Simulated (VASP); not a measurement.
Here is a VASP 6.6.1 calculation.

Contents of INCAR:

```
SYSTEM = La
PREC = Accurate
ENCUT = 500
EDIFF = 1E-6
ISMEAR = -1
SIGMA = 0.1
LREAL = .False.
LASPH = .True.
NELM = 200
ALGO = Normal
ISIF = 2
LWAVE = .False.
LCHARG = .True.
GGA = PS
IVDW = 12
LELF = .True.
LVHAR = .True.
NBANDS = 30
GGA_COMPAT = .False.
LMAXMIX = 6
```

KPOINTS

```
regular mesh
0
Gamma
  7 7 2
  0 0 0
```

Contents of POSCAR:

```
La
1.0
    3.7700000000      0.0000000000      0.0000000000
   -1.8850000000      3.2649157700      0.0000000000
    0.0000000000      0.0000000000     12.1590000000
La
4
Direct
    0.0000000000      0.0000000000      0.0000000000
    0.0000000000      0.0000000000      0.5000000000
    0.3333333333      0.6666666667      0.7500000000
    0.6666666667      0.3333333333      0.2500000000
```

Potentials or basis: VASP PAW PBE potentials, release 64 (La).

Run with:

```console
$ cat potpaw_PBE.64/La/POTCAR > POTCAR
$ mpirun -np 1 vasp_std > vasp.out
```

Predict the band gap on the k mesh.

zero (bands 22 and 23 overlap by 0.93 eV).

What does it give for the dispersion energy per atom?

-0.497 eV.

Predict the pressure.

-4.5 GPa.

Stress tensor (GPa, compression positive):
```
-4.58  0.00  0.00
 0.00 -4.58  0.00
 0.00  0.00 -4.27
```

Caveat: three body term missing; the cell stands under tension; the PAW data sets were made with another functional, which shifts forces and pressure a little; spin-orbit coupling is left out, which moves the levels of the heavy elements.

The PBEsol+D3(BJ) single point behind this (4 atoms in its input) took 2.1 min of wall time on one MPI rank of Intel Xeon 8481C. The host was shared with other jobs, which can slow a run.
